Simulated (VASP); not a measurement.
Cr:

```
Cr
1.0
     2.55950    0.00000    0.00000
    -1.27975    2.21659    0.00000
     0.00000    0.00000    4.14639
Cr
2
Direct
  0.33333 0.66667 0.25000
  0.66667 0.33333 0.75000
```

This isn't the form of Cr at room conditions, which is bcc.

- Program: VASP 6.6.1
- Task: relaxation of cell and atoms
- Functional: PBE
- Potentials or basis: VASP PAW PBE potentials, release 64 (Cr_pv)
- Cutoff: 600 eV
- k mesh: 17 × 17 × 9
- Occupations: fermi-dirac, width 0.1 eV
- Spin: no spin polarisation

At the start: pressure 2.7 GPa; volume 11.76 Å³/atom.

Problem. Where does the relaxation end?

Solution. Over 20 steps the energy falls by 44.1 meV/atom and the volume is 11.90 Å³/atom (+1.2 %); space group P6_3/mmc (No. 194, to 0.1 Å) before and after.

The path:
```csv
step,energy change (eV),largest force (eV/Å),pressure (GPa),volume (Å³)
1,0.0000,0.0000,2.65,23.52
2,-0.0467,0.0000,-3.81,24.18
3,-0.0571,0.0000,-7.51,24.61
4,-0.0741,0.0000,-6.20,24.47
5,-0.0786,0.0000,-5.14,24.38
6,-0.0859,0.0000,-2.75,24.09
7,-0.0879,0.0000,0.63,23.73
8,-0.0882,0.0000,-0.09,23.81
9,-0.0882,0.0000,-0.10,23.82
10,-0.0882,0.0000,-0.56,23.85
11,-0.0882,0.0000,-0.16,23.83
12,-0.0883,0.0000,-0.19,23.83
13,-0.0883,0.0000,-0.05,23.82
14,-0.0883,0.0000,-0.10,23.82
15,-0.0883,0.0000,-0.09,23.82
16,-0.0883,0.0000,-0.07,23.81
17,-0.0883,0.0000,0.39,23.79
18,-0.0883,0.0000,-0.08,23.81
19,-0.0883,0.0000,0.18,23.80
20,-0.0883,0.0000,-0.04,23.81
```

Final structure:
```cif
data_structure
_symmetry_space_group_name_H-M 'P 1'
_symmetry_Int_Tables_number 1
_cell_length_a 2.4874
_cell_length_b 2.4874
_cell_length_c 4.4428
_cell_angle_alpha 90.000
_cell_angle_beta 90.000
_cell_angle_gamma 120.000
_cell_volume 23.81
loop_
_atom_site_label
_atom_site_type_symbol
_atom_site_fract_x
_atom_site_fract_y
_atom_site_fract_z
_atom_site_occupancy
Cr1 Cr 0.33333 0.66667 0.25000 1
Cr2 Cr 0.66667 0.33333 0.75000 1
```

Caveat: the run has no spin polarisation.

The PBE cell relaxation behind this (2 atoms in its input) took 8.6 min on one MPI rank of Intel Xeon Platinum 8259CL (Skylake/Cascade Lake). Launch command: `mpirun -np 1 vasp_std > vasp.out`. The host was shared with other jobs, which can slow a run.
